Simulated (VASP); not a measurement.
# InAs (F-43m) in VASP: single point with PBE

Aim: the single point of InAs with PBE.

Everything below comes from runs of VASP 6.6.1. Logs are shortened: lines on timing, memory, paths and dates and some standing lists are left out, and cuts for length are marked.

## Step 1: The cell of the first run

It takes space group F-43m (No. 216, cubic). The conventional cell has a = 6.100 Å, b = 6.100 Å, c = 6.100 Å, α = 90.00°, β = 90.00°, γ = 90.00°. In (site symmetry -43m) has 4 As at 2.64 Å within 3.5 Å. As (site symmetry -43m) has 4 In at 2.64 Å within 3.5 Å.

## Step 2: Single point, PBE

INCAR reads:

```
SYSTEM = InAs
  PREC = Accurate
  ENCUT = 500
  EDIFF = 1E-6
  ISMEAR = 0
  SIGMA = 0.1
  LREAL = .FALSE.
  LASPH = .TRUE.
  NELM = 120
  ALGO = Normal
  ISIF = 2
  LWAVE = .FALSE.
  LCHARG = .TRUE.
  GGA = PE
  LELF = .TRUE.
  LVHAR = .TRUE.
  NBANDS = 16
  GGA_COMPAT = .FALSE.
```

KPOINTS reads:

```
regular mesh
0
G
  12 12 12
  0 0 0
```

POSCAR reads:

```
InAs
1.0
    0.0000000000      3.0500000000      3.0500000000
    3.0500000000      0.0000000000      3.0500000000
    3.0500000000      3.0500000000      0.0000000000
In As
1 1
Direct
    0.0000000000      0.0000000000      0.0000000000
    0.2500000000      0.2500000000      0.2500000000
```

Potentials or basis: VASP PAW PBE potentials, release 64 (In_d, As).

The run is started by

```
$ cat potpaw_PBE.64/In_d/POTCAR potpaw_PBE.64/As/POTCAR > POTCAR
$ mpirun -np 1 vasp_std > vasp.out
```

OUTCAR:

```text
SYSTEM = InAs
   PREC = Accurate
   ENCUT = 500
   EDIFF = 1E-6
   ISMEAR = 0
   LREAL = .FALSE.
   LASPH = .TRUE.
   NELM = 120
   ISIF = 2
   GGA = PE

 ion  position               nearest neighbor table
   1  0.000  0.000  0.000-   2 2.64   2 2.64   2 2.64   2 2.64
   2  0.250  0.250  0.250-   1 2.64   1 2.64   1 2.64   1 2.64

  LATTYP: Found a face centered cubic cell.
 ALAT       =     6.1000000000

  Lattice vectors:

 A1 = (   0.0000000000,   3.0500000000,   3.0500000000)
 A2 = (   3.0500000000,   0.0000000000,   3.0500000000)
 A3 = (   3.0500000000,   3.0500000000,   0.0000000000)

Analysis of symmetry for initial positions (statically):
=====================================================================
 Subroutine PRICEL returns:
 Original cell was already a primitive cell.

 Routine SETGRP: Setting up the symmetry group for a
 face centered cubic supercell.

 Subroutine GETGRP returns: Found 24 space group operations
 (whereof 24 operations were pure point group operations)
 out of a pool of 48 trial point group operations.

The static configuration has the point symmetry T_d .

Analysis of symmetry for dynamics (positions and initial velocities):
=====================================================================
 Subroutine PRICEL returns:
 Original cell was already a primitive cell.

 Routine SETGRP: Setting up the symmetry group for a
 face centered cubic supercell.

 Subroutine GETGRP returns: Found 24 space group operations
 (whereof 24 operations were pure point group operations)
 out of a pool of 48 trial point group operations.

The dynamic configuration has the point symmetry T_d .

 Subroutine INISYM returns: Found 24 space group operations
 (whereof 24 operations are pure point group operations),
 and found     1 'primitive' translations

----------------------------------------------------------------------------------------

                                     Primitive cell

  volume of cell :      56.7452

  direct lattice vectors                    reciprocal lattice vectors
     0.000000000  3.050000000  3.050000000    -0.163934426  0.163934426  0.163934426
     3.050000000  0.000000000  3.050000000     0.163934426 -0.163934426  0.163934426
     3.050000000  3.050000000  0.000000000     0.163934426  0.163934426 -0.163934426

  length of vectors
     4.313351365  4.313351365  4.313351365     0.283942755  0.283942755  0.283942755

  position of ions in fractional coordinates (direct lattice)
     0.000000000  0.000000000  0.000000000
     0.250000000  0.250000000  0.250000000

  ion indices of the primitive-cell ions
   primitive index   ion index
                 1           1
                 2           2

----------------------------------------------------------------------------------------

 KPOINTS: regular mesh

Automatic generation of k-mesh.
 Grid dimensions read from file:
 generate k-points for:   12   12   12

 Generating k-lattice:

  Cartesian coordinates                     Fractional coordinates (reciprocal lattice)
    -0.013661202  0.013661202  0.013661202     0.083333333  0.000000000  0.000000000
     0.013661202 -0.013661202  0.013661202     0.000000000  0.083333333  0.000000000
     0.013661202  0.013661202 -0.013661202     0.000000000  0.000000000  0.083333333

  Length of vectors
     0.023661896  0.023661896  0.023661896

  Shift w.r.t. Gamma in fractional coordinates (k-lattice)
     0.000000000  0.000000000  0.000000000

 Subroutine IBZKPT returns following result:
 ===========================================

 Found     72 irreducible k-points:

 Following reciprocal coordinates:
            Coordinates               Weight
  0.000000  0.000000  0.000000      1.000000
  0.083333  0.000000  0.000000      8.000000
  0.166667  0.000000  0.000000      8.000000
  0.250000  0.000000  0.000000      8.000000
  0.333333  0.000000  0.000000      8.000000
  0.416667  0.000000  0.000000      8.000000
[... 16 lines left out ...]
  0.500000  0.166667  0.000000     24.000000
 -0.416667  0.166667  0.000000     24.000000
 [... further k-points ...]
   k-points           NKPTS =     72   k-points in BZ     NKDIM =     72   number of bands    NBANDS=     16
   number of dos      NEDOS =    301   number of ions     NIONS =      2
   total plane-waves  NPLWV =  32768
   dimension x,y,z NGX =    32 NGY =   32 NGZ =   32
   dimension x,y,z NGXF=    64 NGYF=   64 NGZF=   64
   ions per type =               1   1
   NGX,Y,Z   is equivalent  to a cutoff of  12.33, 12.33, 12.33 a.u.
   NGXF,Y,Z  is equivalent  to a cutoff of  24.67, 24.67, 24.67 a.u.
 SYSTEM =  InAs
   PREC   = accura    normal or accurate (medium, high low for compatibility)
   ISTART =      0    job   : 0-new  1-cont  2-samecut
   ICHARG =      2    charge: 1-file 2-atom 10-const
   ISPIN  =      1    spin polarized calculation?
   LNONCOLLINEAR =      F non collinear calculations
   LSORBIT =      F    spin-orbit coupling
   LASPH  =      T    aspherical Exc in radial PAW
   ENCUT  =  500.0 eV  36.75 Ry    6.06 a.u.   7.86  7.86  7.86*2*pi/ulx,y,z
   NELM   =    120;   NELMIN=  2; NELMDL= -5     # of ELM steps
   EDIFF  = 0.1E-05   stopping-criterion for ELM
   LREAL  =      F    real-space projection
   EDIFFG = 0.1E-04   stopping-criterion for IOM
   NSW    =      0    number of steps for IOM
   IBRION =     -1    ionic relax: 0-MD 1-quasi-New 2-CG
   NFREE  =      0    steps in history (QN), initial steepest desc. (CG)
   ISIF   =      2    stress and relaxation
   ISYM   =      2    0-nonsym 1-usesym 2-fastsym
   POTIM  = 0.5000    time-step for ionic-motion
   TEBEG  =    0.0;   TEEND  =   0.0 temperature during run
   PSTRESS=    0.0 pullay stress
   NELECT =      18.0000    total number of electrons
   NUPDOWN=      -1.0000    fix difference up-down
   EMIN   =  10.00;   EMAX   =-10.00  energy-range for DOS
   EFERMI =   0.00;   METHOD = LEGACY
   ISMEAR =     0;   SIGMA  =   0.10  broadening in eV -4-tet -1-fermi 0-gaus
   EFERMI_NEDOS =   21; number of points for ismear=-14 and -15
   IALGO  =     38    algorithm
   IMIX   =      4    mixing-type and parameters
     AMIX     =   0.40;   BMIX     =  1.00
     AMIX_MAG =   1.60;   BMIX_MAG =  1.00
  volume/ion in A,a.u.               =      28.37       191.47
  Fermi-wavevector in a.u.,A,eV,Ry     =   1.116493  2.109865 16.960419  1.246556
  Thomas-Fermi vector in A             =   2.253107
   LORBIT       =      0    0 simple, 1 ext, 2 COOP (PROOUT), +10 PAW based schemes
   GGA     = PE    functional components
   LHFCALC =     F    Hartree Fock is set to
   AEXX    =    0.0000 exact exchange contribution
   IVDW    =     0    specifies the selected vdW correction
   LEPSILON=     F    determine dielectric tensor
   LRPA    =     F    only Hartree local field effects (RPA)
 non-spin polarized calculation
 Gauss-broadening in eV      SIGMA  =   0.10
  energy-cutoff  :      500.00
  volume of cell :       56.75
 maximum number of plane-waves:      1459
   NGX = 15   NGY = 15   NGZ = 15

 number of electron      17.9999994 magnetization

 Free energy of the ion-electron system (eV)
  ---------------------------------------------------
  ext. energy  EPLUGINS =         0.00000000
  ---------------------------------------------------
  free energy    TOTEN  =        -7.70195430 eV

  energy without entropy =       -7.70179989  energy(sigma->0) =       -7.70187710

 E-fermi :   4.3069     XC(G=0):  -8.9792

 val. band max:        4.2452396551   @ k =   0.0000   0.0000   0.0000
 cond. band min:       4.9867569601   @ k =   0.0833   0.0000   0.0000
 fundamental gap:      0.7415173050
 Fermi energy:         4.3068680070

 k-point     1 :       0.0000    0.0000    0.0000
  band No.  band energies     occupation
      1     -10.0940      2.00000
      2     -10.0940      2.00000
      3     -10.0940      2.00000
      4      -9.9787      2.00000
      5      -9.9787      2.00000
      6      -7.4499      2.00000
[... 8 lines left out ...]
     15      13.8595      0.00000
     16      13.8595      0.00000

 k-point     2 :       0.0833    0.0000    0.0000
  band No.  band energies     occupation
      1     -10.1022      2.00000
      2     -10.0915      2.00000
      3     -10.0915      2.00000
      4      -9.9788      2.00000
      5      -9.9788      2.00000
      6      -7.3807      2.00000
[... 8 lines left out ...]
     15      13.3053      0.00000
     16      13.3053      0.00000

 k-point     3 :       0.1667    0.0000    0.0000
  band No.  band energies     occupation
      1     -10.1239      2.00000
      2     -10.0851      2.00000
      3     -10.0851      2.00000
      4      -9.9786      2.00000
      5      -9.9786      2.00000
      6      -7.1810      2.00000
[... 8 lines left out ...]
     15      12.8110      0.00000
     16      12.8110      0.00000

 k-point     4 :       0.2500    0.0000    0.0000
  band No.  band energies     occupation
      1     -10.1522      2.00000
      2     -10.0772      2.00000
      3     -10.0772      2.00000
      4      -9.9776      2.00000
      5      -9.9776      2.00000
      6      -6.8755      2.00000
[... 8 lines left out ...]
     15      12.7713      0.00000
     16      12.7713      0.00000
[... 324 lines left out ...]
 k-point    22 :       0.4167    0.1667    0.0000
  band No.  band energies     occupation
      1     -10.2037      2.00000
      2     -10.0599      2.00000
      3     -10.0545      2.00000
      4      -9.9869      2.00000
      5      -9.9681      2.00000
      6      -6.2118      2.00000
[... 8 lines left out ...]
     15      14.2739      0.00000
     16      14.9324      0.00000

 k-point    23 :       0.5000    0.1667    0.0000
  band No.  band energies     occupation
      1     -10.2133      2.00000
      2     -10.0589      2.00000
      3     -10.0528      2.00000
      4      -9.9824      2.00000
      5      -9.9692      2.00000
      6      -5.9578      2.00000
[... 8 lines left out ...]
     15      14.5633      0.00000
     16      15.0091      0.00000

 k-point    24 :      -0.4167    0.1667    0.0000
  band No.  band energies     occupation
      1     -10.2131      2.00000
      2     -10.0593      2.00000
      3     -10.0541      2.00000
      4      -9.9779      2.00000
      5      -9.9730      2.00000
      6      -5.9184      2.00000
[... 8 lines left out ...]
     15      13.8647      0.00000
     16      14.3026      0.00000

 [... further k-points ...]

------------------------ aborting loop because EDIFF is reached ----------------------------------------

  FORCE on cell =-STRESS in cart. coord.  units (eV):
  Direction    XX          YY          ZZ          XY          YZ          ZX
  --------------------------------------------------------------------------------------
  -------------------------------------------------------------------------------------
  Total        0.8230998      0.8230998      0.8230998      0.0000000      0.0000000     -0.0000000
  in kB       23.2398638     23.2398638     23.2398638      0.0000000      0.0000000     -0.0000000
  external PRESSURE =      23.2398638 kB  Pullay stress =       0.0000000 kB

 VOLUME and BASIS-vectors are now :
 -----------------------------------------------------------------------------
  energy-cutoff  :      500.00
  volume of cell :       56.75
      direct lattice vectors                 reciprocal lattice vectors
     0.000000000  3.050000000  3.050000000    -0.163934426  0.163934426  0.163934426
     3.050000000  0.000000000  3.050000000     0.163934426 -0.163934426  0.163934426
     3.050000000  3.050000000  0.000000000     0.163934426  0.163934426 -0.163934426

 POSITION                                       TOTAL-FORCE (eV/Angst)
 -----------------------------------------------------------------------------------
      0.00000      0.00000      0.00000        -0.000000     -0.000000     -0.000000
      1.52500      1.52500      1.52500         0.000000      0.000000      0.000000
 -----------------------------------------------------------------------------------
    total drift:                               -0.000000     -0.000000     -0.000000

  FREE ENERGIE OF THE ION-ELECTRON SYSTEM (eV)
  ---------------------------------------------------
  free  energy   TOTEN  =        -7.7019542961 eV

  energy  without entropy=       -7.7017998949  energy(sigma->0) =       -7.70187710
```

Run time: 30 s. Hardware: 1 thread of Intel Xeon (Emerald Rapids), shared host; peak memory 0.22 GiB.

Results:

```
Free energy            : -7.7020 eV
Pressure               : 2.3 GPa
Band gap on the k mesh : zero (filled and empty bands touch)
```

Levels at points of the mesh, in eV from the Fermi level:
```
           k point  band 5  band 6  band 7  band 8  band 9  band 10  band 11  band 12  band 13  band 14
(0.00, 0.00, 0.00)  -14.29  -11.76   -0.39   -0.06   -0.06    -0.06     3.84     3.84     3.84     7.36
(0.50, 0.00, 0.00)  -14.28  -10.37   -5.69   -1.01   -1.01     0.84     4.60     4.60     6.76     8.84
(0.50, 0.50, 0.00)  -14.26   -9.85   -5.79   -2.30   -2.30     1.53     2.00     8.95     9.03     9.03
```

Caveat: semilocal functionals underestimate gaps, and a narrow one can read as zero; spin-orbit coupling is left out, which moves the levels of the heavy elements.

The gap in the log of VASP goes by the Fermi energy; the results here count the filled bands.